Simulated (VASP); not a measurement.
SbO4:

```
Sb O
1.0
     4.10053    0.00000    0.00000
     0.00000    4.10053    0.00000
     0.00000    0.00000    4.62481
Sb O
1 4
Direct
  0.50000 0.50000 0.83433
  0.50000 0.00000 0.90189
  0.00000 0.50000 0.90189
  0.50000 0.00000 0.29567
  0.00000 0.50000 0.29567
```

The cell was generated, and may not be a known phase.

```yaml
Program: VASP 6.6.1
Task: relaxation of cell and atoms
Functional: PBE
Potentials_or_basis: VASP PAW PBE potentials, release 64 (Sb, O)
Cutoff: 600 eV
k_mesh: 4 × 4 × 4
Occupations: gaussian, width 0.2 eV
Spin: no spin polarisation
```

At the start: pressure -5.6 GPa; volume 15.55 Å³/atom.

How do energy, volume and symmetry change on relaxing?

Over 17 steps the energy falls by 785.5 meV/atom and the volume is 12.75 Å³/atom (-18.0 %); space group P4mm (No. 99, to 0.1 Å) before, P4/mmm (No. 123, to 0.1 Å).

Step by step:
```
step  energy change (eV)  largest force (eV/Å)  pressure (GPa)  volume (Å³)
   1              0.0000                2.6166           -5.61        77.76
   2             -2.2479                1.8817            5.98        71.32
   3             -2.2499                1.9172            6.67        71.16
   4             -2.6293                1.6541            0.55        75.78
   5             -2.6563                2.0161           -1.21        78.20
   6             -2.7108                1.7706          -10.58        80.36
   7             -2.7874                1.1939           -6.90        79.36
   8             -3.0746                1.4256           -6.09        75.28
   9             -3.5508                0.8889            2.55        63.87
  10             -3.7107                0.6979            4.56        61.49
  11             -3.7127                0.7141            4.82        61.21
  12             -3.8740                0.5969            0.19        63.43
  13             -3.9049                0.5754           -2.65        65.22
  14             -3.8902                1.0736            1.93        64.39
  15             -3.9207                0.1409           -0.81        64.86
  16             -3.9255                0.0944           -0.40        64.35
  17             -3.9275                0.0364            0.08        63.77
```

Final structure:
```
Sb O
1.0
     4.08478    0.00000    0.00000
     0.00000    4.08478    0.00000
     0.00000    0.00000    3.82178
Sb O
1 4
Direct
  0.50000 0.50000 0.64485
  0.50000 0.00000 0.96334
  0.00000 0.50000 0.96334
  0.50000 0.00000 0.32895
  0.00000 0.50000 0.32895
```

Caveat: the k points lie up to 0.41 Å⁻¹ apart in the final cell, too coarse for converged energies and pressures of a metal; the volume moved by over 15 % at a fixed basis, so the end points are rough; an odd number of electrons without spin polarisation forces a metal; a magnetic or distorted state may lie lower; the relaxation stopped at a loose force limit of 0.08 eV/Å, so its end isn't a converged minimum.

Time and hardware: the PBE cell relaxation behind this (5 atoms in its input) needed 6.4 min of wall time on one MPI rank of Intel Xeon (Emerald Rapids). Launch command: `mpirun -np 1 vasp_std > vasp.out`. The host was shared with other jobs.
